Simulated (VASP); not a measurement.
Here is a VASP 6.6.1 calculation.

Contents of INCAR:

```
SYSTEM = RaS
PREC     = Accurate       ! precision mode
ENCUT    = 500            ! plane-wave cutoff, eV
EDIFF    = 1E-6           ! SCF threshold, eV
ISMEAR   = 0              ! smearing method
SIGMA    = 0.05           ! smearing width, eV
LREAL    = .False.        ! projectors in reciprocal space
LASPH    = .True.         ! aspherical terms in the spheres
NELM     = 120            ! most SCF steps
ALGO     = Normal         ! electronic algorithm
ISIF     = 2              ! what is computed and relaxed
LWAVE    = .False.        ! write WAVECAR
LCHARG   = .False.        ! write CHGCAR
GGA      = PE             ! functional
NBANDS   = 15             ! bands
GGA_COMPAT= .False.
```

Contents of KPOINTS:

```
Automatic mesh
0
Gamma
  6 6 6
  0 0 0
```

The input POSCAR:

```
RaS
1.0
    4.3973098355     -0.0000000001      0.0000000000
   -2.1986549177      3.8081820260      0.0000000000
    0.0000000000      0.0000000000      4.0350079135
Ra S
1 1
Direct
    0.0000000000      0.0000000000      0.0000000000
    0.6666666667      0.3333333333      0.5000000000
```

Potentials or basis: VASP PAW PBE potentials, release 64 (Ra_sv, S).

The run is started by

```console
$ cat potpaw_PBE.64/Ra_sv/POTCAR potpaw_PBE.64/S/POTCAR > POTCAR
$ mpirun -np 1 vasp_std > vasp.out
```

Task: Estimate the pressure.

Result: 2.2 GPa.

Task: Predict the band gap on the k mesh.

Result: 2.02 eV.

Caveat: spin-orbit coupling is left out, which moves the levels of the heavy elements. A k mesh can miss the band edges.

Cost: the PBE single point behind this (2 atoms in its input) took 18 s of wall time on one MPI rank of AMD EPYC 9R45 (Zen 5). The host was shared, so the time is rough.
